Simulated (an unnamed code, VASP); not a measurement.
## RbCl in VASP and in the unnamed code

INCAR

```
PREC = Accurate
ENCUT = 400
EDIFF = 1E-8
ISMEAR = -1
SIGMA = 0.02
LREAL = F
LASPH = T
NELM = 120
ALGO = Normal
ISIF = 2
LWAVE = F
LCHARG = F
GGA = PS
LEFG = T
NBANDS = 15
GGA_COMPAT = F
```

The input KPOINTS:

```
regular mesh
0
Gamma
  7 7 7
```

Contents of POSCAR:

```
RbCl
1.0
    0.0000000000      3.2297513325      3.2297513325
    3.2297513325      0.0000000000      3.2297513325
    3.2297513325      3.2297513325      0.0000000000
Rb Cl
1 1
Direct
    0.0000000000      0.0000000000      0.0000000000
    0.5000000000      0.5000000000      0.5000000000
```

Input for the unnamed code:

```yaml
crystal:
  lattice:
    - [0.0, 3.2297513325, 3.2297513325]
    - [3.2297513325, 0.0, 3.2297513325]
    - [3.2297513325, 3.2297513325, 0.0]
  atoms:
    - { symbol: Rb, position: [0.0, 0.0, 0.0] }
    - { symbol: Cl, position: [0.5, 0.5, 0.5] }
kpoints:
  mp_grid: { grid: [7, 7, 7] }
scf:
  occupations: { method: fermi_dirac, width: 0.02 }
hamiltonian:
  xc: pbesol
  pseudopotentials: { kind: all_electron, datasets: crystal }
output:
  forces: true
  stress: true
  eigenvalues: true
  efg: { contact_densities: true }
```

Change from the starting cell: volume scaled by 0.96, crystal datasets.

Alike in both runs: task electric field gradients; functional PBEsol; k mesh 7 × 7 × 7; occupations fermi-dirac, width 0.02 eV; no spin polarisation.

|  | VASP | unnamed code |
| --- | --- | --- |
| version | VASP 6.6.1 | unnamed code |
| potentials or method | VASP PAW PBE potentials, release 64 (Rb_sv, Cl), cutoff 400 eV | all-electron PAW with datasets made for the crystal, scalar-relativistic |

|  | VASP | unnamed code | unnamed code less VASP |
| --- | --- | --- | --- |
| gap on the k mesh at the Fermi level (eV) | 5.01 | 5.01 | +0.005 |
| pressure (GPa) | 0.7 | 0.7 | -0.03 |

VASP's potentials were made for PBE, not for PBEsol. The unnamed code ran all-electron here, and VASP with PAW potentials.

Time and hardware:

- unnamed code: 1.7 s of wall time on 1 thread of an Intel Xeon 6975P-C (Granite Rapids), started by `dft run input.yaml --threads 1 --pin off --max-ram 3072MiB --backend cpu --events-out ev --progress --plain --runs-dir out`.

Each time is that of a single run on a shared host, so it is rough. A time includes anything else that the run computed. The unnamed code was a development build. These times show the scale of the cost.
